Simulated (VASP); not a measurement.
# InSe2: single point with PBE

The system is InSe2.

```
In Se
1.0
     4.17380    0.00000    0.00000
     0.00000    4.17380    0.00000
     0.00000    0.00000    8.71072
In Se
2 4
Direct
  0.00000 0.50000 0.70359
  0.50000 0.00000 0.29641
  0.00000 0.50000 0.36578
  0.50000 0.00000 0.63422
  0.00000 0.00000 0.00000
  0.50000 0.50000 0.00000
```

```json
{"Program": "VASP 6.6.1", "Task": "single point", "Functional": "PBE", "Potentials or basis": "VASP PAW PBE potentials, release 64 (In_d, Se)", "Cutoff": "500 eV", "k mesh": "12 × 12 × 6", "Occupations": "gaussian, width 0.15 eV", "Spin": "no spin polarisation"}
```

```json
{
 "Pressure": "-4.2 GPa",
 "Largest force": "0.466 eV/Å",
 "Band gap on the k mesh": "zero (bands 25 and 26 overlap by 1.79 eV)"
}
```

Forces in eV/Å, atoms in the order of the input:
```
In   0.000  0.000 -0.466
In   0.000  0.000  0.466
Se   0.000  0.000  0.046
Se   0.000  0.000 -0.046
Se   0.000  0.000  0.000
Se   0.000  0.000  0.000
```

Stress tensor (GPa, compression positive):
```
-6.66  0.00  0.00
 0.00 -6.66  0.00
 0.00  0.00  0.76
```

Levels at points of the mesh, in eV from the Fermi level:
```tsv
k point	band 22	band 23	band 24	band 25	band 26	band 27	band 28	band 29
(0.00, 0.00, 0.00)	-1.81	-1.12	-1.12	-0.16	0.72	1.91	1.91	4.29
(0.50, 0.00, 0.00)	-1.68	-0.78	-0.78	-0.77	-0.77	1.67	1.67	3.25
(0.50, 0.50, 0.00)	-3.35	-0.70	-0.70	-0.21	-0.21	3.09	3.09	3.56
(0.00, 0.00, 0.50)	-0.95	-0.95	-0.16	0.31	0.94	1.92	1.92	3.20
(0.50, 0.00, 0.50)	-1.65	-0.83	-0.83	-0.07	-0.07	1.30	1.30	3.44
(0.50, 0.50, 0.50)	-2.60	-1.31	-1.31	-1.06	-1.06	3.09	3.09	4.96
```

Wall time 9.2 min on 1 thread of Oxide Virtual Turin-like Processor (shared host), peak memory 0.5 GiB.

Caveat: the stress differs along the axes, from -7 to 1 GPa; spin-orbit coupling is left out, which moves the levels of the heavy elements.
